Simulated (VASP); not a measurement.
# Ge (Cmmm) in VASP: notebook

Runs on Ge. Level: PBEsol. Tasks: single point.

Everything below comes from runs of VASP 6.6.1. Logs are shortened: lines on timing, memory, paths and dates and some standing lists are left out, and cuts for length are marked.

## (1) The cell of the first run

It takes space group Cmmm (No. 65, orthorhombic). Conventional cell: a = 2.765 Å, b = 5.115 Å, c = 2.643 Å, α = 90.00°, β = 90.00°, γ = 90.00°. Ge (site symmetry mmm) has 8 Ge at 2.64 to 2.91 Å within 3.5 Å.

## (2) Single point, PBEsol (strain +0.0150 x Voigt [0, 1, 0, 0, 0, 0])

INCAR reads:

```
PREC = Accurate
ENCUT = 520
EDIFF = 1E-6
ISMEAR = 0
SIGMA = 0.15
LREAL = False
LASPH = True
NELM = 60
ALGO = Normal
ISIF = 2
LWAVE = False
LCHARG = True
GGA = PS
LELF = True
LVHAR = True
NBANDS = 13
```

KPOINTS reads:

```
regular mesh
0
Gamma
  24 24 22
```

POSCAR reads:

```
Ge
1.0
    1.3826056148     -2.5572937600      0.0000000000
    1.3826056148      2.5572937600      0.0000000000
    0.0000000000      0.0000000000      2.6427277819
Ge
1
Direct
    0.5000000000      0.5000000000      0.0000000000
```

Potentials or basis: VASP PAW PBE potentials, release 64 (Ge_d).

Launch:

```bash
$ cat potpaw_PBE.64/Ge_d/POTCAR > POTCAR
$ mpirun -np 1 vasp_std > vasp.out
```

OUTCAR:

```text
PREC = Accurate
   ENCUT = 520
   EDIFF = 1E-6
   ISMEAR = 0
   LREAL = False
   LASPH = True
   NELM = 60
   ISIF = 2
   GGA = PS

 ion  position               nearest neighbor table
   1  0.500  0.500  0.000-

  LATTYP: Found a base centered orthorhombic cell.
 ALAT       =     2.7652112296
 B/A-ratio  =     1.8496191051
 C/A-ratio  =     0.9557055727

  Lattice vectors:

 A1 = (   1.3826056148,  -2.5572937600,   0.0000000000)
 A2 = (   1.3826056148,   2.5572937600,   0.0000000000)
 A3 = (   0.0000000000,   0.0000000000,   2.6427277819)

Analysis of symmetry for initial positions (statically):
=====================================================================
 Subroutine PRICEL returns:
 Original cell was already a primitive cell.

 Routine SETGRP: Setting up the symmetry group for a
 base centered orthorhombic supercell.

 Subroutine GETGRP returns: Found  8 space group operations
 (whereof  8 operations were pure point group operations)
 out of a pool of  8 trial point group operations.

The static configuration has the point symmetry D_2h.

Analysis of symmetry for dynamics (positions and initial velocities):
=====================================================================
 Subroutine PRICEL returns:
 Original cell was already a primitive cell.

 Routine SETGRP: Setting up the symmetry group for a
 base centered orthorhombic supercell.

 Subroutine GETGRP returns: Found  8 space group operations
 (whereof  8 operations were pure point group operations)
 out of a pool of  8 trial point group operations.

The dynamic configuration has the point symmetry D_2h.

 Subroutine INISYM returns: Found  8 space group operations
 (whereof  8 operations are pure point group operations),
 and found     1 'primitive' translations

----------------------------------------------------------------------------------------

                                     Primitive cell

  volume of cell :      18.6879

  direct lattice vectors                    reciprocal lattice vectors
     1.382605615 -2.557293760  0.000000000     0.361636026 -0.195519188  0.000000000
     1.382605615  2.557293760  0.000000000     0.361636026  0.195519188  0.000000000
     0.000000000  0.000000000  2.642727782     0.000000000  0.000000000  0.378396900

  length of vectors
     2.907120510  2.907120510  2.642727782     0.411106274  0.411106274  0.378396900

  position of ions in fractional coordinates (direct lattice)
     0.500000000  0.500000000  0.000000000

  ion indices of the primitive-cell ions
   primitive index   ion index
                 1           1

----------------------------------------------------------------------------------------

 KPOINTS: regular mesh

Automatic generation of k-mesh.
 Grid dimensions read from file:
 generate k-points for:   24   24   22

 Generating k-lattice:

  Cartesian coordinates                     Fractional coordinates (reciprocal lattice)
     0.015068168 -0.008146633  0.000000000     0.041666667  0.000000000  0.000000000
     0.015068168  0.008146633  0.000000000     0.000000000  0.041666667  0.000000000
     0.000000000  0.000000000  0.017199859     0.000000000  0.000000000  0.045454545

  Length of vectors
     0.017129428  0.017129428  0.017199859

  Shift w.r.t. Gamma in fractional coordinates (k-lattice)
     0.000000000  0.000000000  0.000000000

 Subroutine IBZKPT returns following result:
 ===========================================

 Found   1884 irreducible k-points:

 Following reciprocal coordinates:
            Coordinates               Weight
  0.000000  0.000000  0.000000      1.000000
  0.041667  0.000000  0.000000      4.000000
  0.083333  0.000000  0.000000      4.000000
  0.125000  0.000000  0.000000      4.000000
  0.166667  0.000000  0.000000      4.000000
  0.208333  0.000000  0.000000      4.000000
[... 16 lines left out ...]
  0.416667  0.041667  0.000000      4.000000
  0.458333  0.041667  0.000000      4.000000
 [... further k-points ...]
   k-points           NKPTS =   1884   k-points in BZ     NKDIM =   1884   number of bands    NBANDS=     13
   number of dos      NEDOS =    301   number of ions     NIONS =      1
   total plane-waves  NPLWV =  11520
   dimension x,y,z NGX =    24 NGY =   24 NGZ =   20
   dimension x,y,z NGXF=    48 NGYF=   48 NGZF=   40
   ions per type =               1
   NGX,Y,Z   is equivalent  to a cutoff of  13.72, 13.72, 12.58 a.u.
   NGXF,Y,Z  is equivalent  to a cutoff of  27.45, 27.45, 25.16 a.u.
 SYSTEM =  unknown system
   PREC   = accura    normal or accurate (medium, high low for compatibility)
   ISTART =      0    job   : 0-new  1-cont  2-samecut
   ICHARG =      2    charge: 1-file 2-atom 10-const
   ISPIN  =      1    spin polarized calculation?
   LNONCOLLINEAR =      F non collinear calculations
   LSORBIT =      F    spin-orbit coupling
   LASPH  =      T    aspherical Exc in radial PAW
   ENCUT  =  520.0 eV  38.22 Ry    6.18 a.u.   5.41  5.41  4.91*2*pi/ulx,y,z
   NELM   =     60;   NELMIN=  2; NELMDL= -5     # of ELM steps
   EDIFF  = 0.1E-05   stopping-criterion for ELM
   LREAL  =      F    real-space projection
   EDIFFG = 0.1E-04   stopping-criterion for IOM
   NSW    =      0    number of steps for IOM
   IBRION =     -1    ionic relax: 0-MD 1-quasi-New 2-CG
   NFREE  =      0    steps in history (QN), initial steepest desc. (CG)
   ISIF   =      2    stress and relaxation
   ISYM   =      2    0-nonsym 1-usesym 2-fastsym
   POTIM  = 0.5000    time-step for ionic-motion
   TEBEG  =    0.0;   TEEND  =   0.0 temperature during run
   PSTRESS=    0.0 pullay stress
   NELECT =      14.0000    total number of electrons
   NUPDOWN=      -1.0000    fix difference up-down
   EMIN   =  10.00;   EMAX   =-10.00  energy-range for DOS
   EFERMI =   0.00;   METHOD = LEGACY
   ISMEAR =     0;   SIGMA  =   0.15  broadening in eV -4-tet -1-fermi 0-gaus
   EFERMI_NEDOS =   21; number of points for ismear=-14 and -15
   IALGO  =     38    algorithm
   IMIX   =      4    mixing-type and parameters
     AMIX     =   0.40;   BMIX     =  1.00
     AMIX_MAG =   1.60;   BMIX_MAG =  1.00
  volume/ion in A,a.u.               =      18.69       126.11
  Fermi-wavevector in a.u.,A,eV,Ry     =   1.486838  2.809717 30.078236  2.210688
  Thomas-Fermi vector in A             =   2.600074
   LORBIT       =      0    0 simple, 1 ext, 2 COOP (PROOUT), +10 PAW based schemes
   GGA     = PS    functional components
   LHFCALC =     F    Hartree Fock is set to
   AEXX    =    0.0000 exact exchange contribution
   IVDW    =     0    specifies the selected vdW correction
   LEPSILON=     F    determine dielectric tensor
   LRPA    =     F    only Hartree local field effects (RPA)
 non-spin polarized calculation
 Gauss-broadening in eV      SIGMA  =   0.15
  energy-cutoff  :      520.00
  volume of cell :       18.69
 maximum number of plane-waves:       517
 NGX is ok and might be reduce to    24

 number of electron      13.9999993 magnetization

 Free energy of the ion-electron system (eV)
  ---------------------------------------------------
  ext. energy  EPLUGINS =         0.00000000
  ---------------------------------------------------
  free energy    TOTEN  =        -4.74909072 eV

  energy without entropy =       -4.74451180  energy(sigma->0) =       -4.74680126

 E-fermi :   6.6097     XC(G=0): -11.4281

 val. band max:        6.6082954397   @ k =  -0.4583   0.2917   0.4091
 cond. band min:       6.6122065450   @ k =   0.3333   0.2917   0.4091
 fundamental gap:      0.0039111053
 Fermi energy:         6.6097183845

 k-point     1 :       0.0000    0.0000    0.0000
  band No.  band energies     occupation
      1     -18.1177      2.00000
      2     -18.0344      2.00000
      3     -17.9820      2.00000
      4     -17.8625      2.00000
      5     -17.8458      2.00000
      6      -6.6778      2.00000
      7      13.6960      0.00000
      8      14.0375      0.00000
      9      15.4542      0.00000
     10      17.0891      0.00000
     11      19.4466      0.00000
     12      21.7232      0.00000
     13      21.8966      0.00000

 k-point     2 :       0.0417    0.0000    0.0000
  band No.  band energies     occupation
      1     -18.1163      2.00000
      2     -18.0323      2.00000
      3     -17.9823      2.00000
      4     -17.8628      2.00000
      5     -17.8467      2.00000
      6      -6.6344      2.00000
      7      13.7388      0.00000
      8      13.8450      0.00000
      9      14.9764      0.00000
     10      17.2688      0.00000
     11      19.5200      0.00000
     12      20.7183      0.00000
     13      22.1882      0.00000

 k-point     3 :       0.0833    0.0000    0.0000
  band No.  band energies     occupation
      1     -18.1123      2.00000
      2     -18.0264      2.00000
      3     -17.9829      2.00000
      4     -17.8637      2.00000
      5     -17.8495      2.00000
      6      -6.5042      2.00000
      7      13.2370      0.00000
      8      13.8668      0.00000
      9      14.0397      0.00000
     10      17.5184      0.00000
     11      19.1107      0.00000
     12      20.6352      0.00000
     13      22.9720      0.00000
[... 305 lines left out ...]
 k-point    23 :       0.4167    0.0417    0.0000
  band No.  band energies     occupation
      1     -18.0837      2.00000
      2     -17.9958      2.00000
      3     -17.9062      2.00000
      4     -17.8763      2.00000
      5     -17.8729      2.00000
      6      -2.0234      2.00000
      7       1.8531      2.00000
      8       9.8676      0.00000
      9      14.6551      0.00000
     10      17.5116      0.00000
     11      22.4000      0.00000
     12      24.4443      0.00000
     13      25.0616      0.00000

 k-point    24 :       0.4583    0.0417    0.0000
  band No.  band energies     occupation
      1     -18.0844      2.00000
      2     -17.9938      2.00000
      3     -17.9079      2.00000
      4     -17.8734      2.00000
      5     -17.8722      2.00000
      6      -1.4439      2.00000
      7       1.1180      2.00000
      8       9.7200      0.00000
      9      14.6353      0.00000
     10      17.7678      0.00000
     11      23.2455      0.00000
     12      24.0398      0.00000
     13      24.1272      0.00000

 [... further k-points ...]
[... 5 lines left out ...]
  --------------------------------------------------------------------------------------
  -------------------------------------------------------------------------------------
  Total        0.0037891     -0.3354483     -0.0639262     -0.0000000      0.0000000      0.0000000
  in kB        0.3248480    -28.7590717     -5.4805963     -0.0000000      0.0000000      0.0000000
  external PRESSURE =     -11.3049400 kB  Pullay stress =       0.0000000 kB

 VOLUME and BASIS-vectors are now :
 -----------------------------------------------------------------------------
  energy-cutoff  :      520.00
  volume of cell :       18.69
      direct lattice vectors                 reciprocal lattice vectors
     1.382605615 -2.557293760  0.000000000     0.361636026 -0.195519188  0.000000000
     1.382605615  2.557293760  0.000000000     0.361636026  0.195519188  0.000000000
     0.000000000  0.000000000  2.642727782     0.000000000  0.000000000  0.378396900

 POSITION                                       TOTAL-FORCE (eV/Angst)
 -----------------------------------------------------------------------------------
      1.38261      0.00000      0.00000         0.000000      0.000000      0.000000
 -----------------------------------------------------------------------------------
    total drift:                               -0.000000     -0.000000     -0.000000

  FREE ENERGIE OF THE ION-ELECTRON SYSTEM (eV)
  ---------------------------------------------------
  free  energy   TOTEN  =        -4.7490907228 eV

  energy  without entropy=       -4.7445118015  energy(sigma->0) =       -4.74680126
```

It took 3.3 min on 1 thread of Intel Xeon Platinum 8488C (Sapphire Rapids), shared host; peak memory 0.49 GiB.

What came out:

* Free energy: -4.7491 eV
* Pressure: -1.1 GPa
* Band gap on the k mesh: zero (bands 7 and 8 overlap by 10.67 eV)

Caveat: the cell differs from its parent crystal (strain +0.0150 x Voigt [0, 1, 0, 0, 0, 0]); the PAW data sets were made with another functional, which shifts forces and pressure a little.

## (3) Single point, PBEsol (strain -0.0600 x Voigt [0, 1, 0, 0, 0, 0])

INCAR reads:

```
PREC     = Accurate       # precision mode
ENCUT    = 520            # plane-wave cutoff, eV
EDIFF    = 1E-6           # SCF threshold, eV
ISMEAR   = 0              # smearing method
SIGMA    = 0.15           # smearing width, eV
LREAL    = False          # projectors in reciprocal space
LASPH    = True           # aspherical terms in the spheres
NELM     = 80             # most SCF steps
ALGO     = Fast           # electronic algorithm
ISIF     = 2              # what is computed and relaxed
LWAVE    = False          # write WAVECAR
LCHARG   = False          # write CHGCAR
GGA      = PS             # functional
NBANDS   = 13             # bands
```

KPOINTS is that of step 2.

POSCAR reads:

```
Ge
1.0
    1.3826056148     -2.3683311669      0.0000000000
    1.3826056148      2.3683311669      0.0000000000
    0.0000000000      0.0000000000      2.6427277819
Ge
1
Direct
    0.5000000000      0.5000000000      0.0000000000
```

Potentials or basis: VASP PAW PBE potentials, release 64 (Ge_d).

Launch:

```bash
$ cat potpaw_PBE.64/Ge_d/POTCAR > POTCAR
$ mpirun -np 1 vasp_std > vasp.out
```

It took 3.4 min on 1 thread of AMD EPYC 9755, shared host; peak memory 0.42 GiB.

Results (log left out):

```
Free energy            : -4.7293 eV
Pressure               : 5.9 GPa
Band gap on the k mesh : zero (bands 7 and 8 overlap by 10.61 eV)
```

Stress tensor (GPa, compression positive):
```
7.94 0.00 0.00
0.00 8.81 0.00
0.00 0.00 1.04
```

Levels at points of the mesh, in eV from the Fermi level:
```
           k point  band 5  band 6  band 7  band 8  band 9  band 10
(0.00, 0.00, 0.00)  -24.49  -13.98    6.46    9.40    9.62    10.12
(0.50, 0.00, 0.00)  -24.50   -8.23   -6.20    4.80    8.81    10.95
(0.50, 0.50, 0.00)  -24.50   -8.08   -6.15    4.48    8.52    11.07
(0.00, 0.00, 0.50)  -24.56   -9.95   -6.57   12.51   12.74    17.94
(0.50, 0.00, 0.50)  -24.41   -3.76   -2.99   -1.97    3.16     7.88
(0.50, 0.50, 0.50)  -24.41   -3.59   -2.95   -1.86    3.23     7.56
```

Caveat: the cell differs from its parent crystal (strain -0.0600 x Voigt [0, 1, 0, 0, 0, 0]); the stress differs along the axes, from 1 to 9 GPa; the PAW data sets were made with another functional, which shifts forces and pressure a little.
